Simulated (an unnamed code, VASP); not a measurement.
P: VASP beside the unnamed code

Contents of POSCAR:

```
P
1.0
    4.2729048574      0.0000000000      0.0000000000
    0.0000000000      4.2729048574      0.0000000000
    0.0000000000      0.0000000000      4.3780000000
P
1
Direct
    0.0000000000      0.0000000000      0.0000000000
```

File INCAR.step1:

```
  ALGO = Normal
  EDIFF = 1E-4
  ENCUT = 600
  GGA = PE
  ISMEAR = 0
  LASPH = T
  LCHARG = F
  LREAL = F
  LWAVE = T
  NELM = 100
  PREC = Accurate
  SIGMA = 0.1
```

Contents of INCAR.step2:

```
  ALGO = Normal
  EDIFF = 1E-6
  EDIFFG = -0.005
  ENCUT = 600
  IBRION = 2
  ISIF = 3
  ISMEAR = 0
  ISTART = 1
  LASPH = T
  LCHARG = F
  LMIXTAU = T
  LREAL = F
  LWAVE = F
  METAGGA = R2SCAN
  NELM = 100
  NSW = 100
  PREC = Accurate
  SIGMA = 0.1
```

The input KPOINTS:

```
k-points
0
Gamma
  10 10 10
```

Input for the unnamed code:

```yaml
crystal:
  lattice:
    - [4.2729048574, 0.0, 0.0]
    - [0.0, 4.2729048574, 0.0]
    - [0.0, 0.0, 4.378]
  atoms:
    - { symbol: P, position: [0.0, 0.0, 0.0] }
basis:
  ecutwfc: 500
kpoints:
  mp_grid: { grid: [10, 10, 10] }
hamiltonian:
  xc: r2scan
scf:
  occupations: { method: gaussian, width: 0.1 }
output:
  forces: true
  stress: true
  eigenvalues: true
relax:
  adjacent_minimum: "off"
  f_tol: 0.005
  max_steps: 80
  cell: { stress_tol: 0.05 }
```

Alike in both runs: task relaxation of cell and atoms; functional r2SCAN; k mesh 10 × 10 × 10; occupations gaussian, width 0.1 eV; no spin polarisation.

|  | VASP | unnamed code |
| --- | --- | --- |
| version | VASP 6.6.1 | unnamed code |
| potentials or method | VASP PAW PBE potentials, release 64 (P), cutoff 600 eV | scalar-relativistic, plane waves, PAW |
| valence electrons in the cell | 5 | 5 |

```tsv
	VASP	unnamed code	unnamed code less VASP
gap on the k mesh at the Fermi level, each at its own relaxed structure (eV)	none	none	-
relaxed volume (Å³/atom)	14.37	14.42	+0.048
relaxed cell length with the largest relative difference (Å)	2.431	2.434	+0.0028
```

VASP's potentials were made for PBE, not for r2SCAN. A gap of «none» marks a metal or a gap that the smearing closes.

Noted on VASP's run: the volume moved by over 15 %.

Run times:

- unnamed code: 5.1 min of wall time on 1 thread of an AMD EPYC (Zen 3), started by `dft run input.yaml --threads 1 --pin off --max-ram 2560MiB --backend cpu --events-out ev --progress --plain --runs-dir out`.

Each run was timed once on a host shared with other jobs, which can slow it. The unnamed code's time covers its whole relaxation, of 17 steps. The unnamed code was a development build. These times show the scale of the cost.
